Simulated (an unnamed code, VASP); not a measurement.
# B in VASP and in the unnamed code

```
B
1.0
     1.17594    0.67893    1.31418
    -1.17594    0.67893    1.31418
     0.00000   -1.35786    1.31418
B
1
Cartesian
  0.0000 0.0000 0.0000
```

Alike in both runs: functional r2SCAN; k mesh 9 × 9 × 9; occupations gaussian, width 0.1 eV; no spin polarisation.

The unnamed code relaxed the structure, and its values are those at the end. VASP's run is a single point on that final structure, the one shown.

|  | VASP | unnamed code |
| --- | --- | --- |
| version | VASP 6.6.1 | unnamed code |
| potentials or method | VASP PAW PBE potentials, release 64 (B), cutoff 550 eV | scalar-relativistic, plane waves, PAW |
| valence electrons in the cell | 3 | 3 |

```tsv
	VASP	unnamed code	unnamed code less VASP
gap on the k mesh at the Fermi level (eV)	none	none	-
pressure (GPa)	0.2	0.2	-0.05
```

VASP's potentials were made for PBE, not for r2SCAN. A gap of «none» marks a metal or a gap that the smearing closes.

The k mesh is coarse, so the values compare programs but aren't converged.
